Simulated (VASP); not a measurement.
Input of a VASP 6.6.1 run:

Contents of INCAR:

```
SYSTEM = NbRu
PREC = Accurate
ENCUT = 520
EDIFF = 1E-6
ISMEAR = -1
SIGMA = 0.15
LREAL = .False.
LASPH = .True.
NELM = 100
ALGO = Normal
ISIF = 2
LWAVE = .False.
LCHARG = .True.
GGA = CA
LELF = .True.
LVHAR = .True.
NBANDS = 20
```

File KPOINTS:

```
Automatic mesh
0
Gamma
  14 14 14
  0 0 0
```

Contents of POSCAR:

```
NbRu
1.0
    3.1221951544      0.0000000000      0.0000000000
    0.0000000000      3.1221951544      0.0000000000
    0.0000000000      0.0000000000      3.1221951544
Nb Ru
1 1
Direct
    0.0000000000      0.0000000000      0.0000000000
    0.5000000000      0.5000000000      0.5000000000
```

Potentials or basis: VASP PAW LDA potentials, release 64 (Nb_sv, Ru_pv).

The run is started by

```sh
$ cat potpaw_LDA.64/Nb_sv/POTCAR potpaw_LDA.64/Ru_pv/POTCAR > POTCAR
$ mpirun -np 1 vasp_std > vasp.out
```

Problem. Predict the band gap on the k mesh.

Solution. Zero (an odd number of electrons rules out a gap without spin polarisation).

Problem. What does it give for the pressure?

Solution. 0.2 GPa.

Time and hardware: the LDA single point behind this (2 atoms in its input) took 28 s of wall time on one MPI rank of Intel Xeon 6975P-C (Granite Rapids). The host was shared with other jobs.
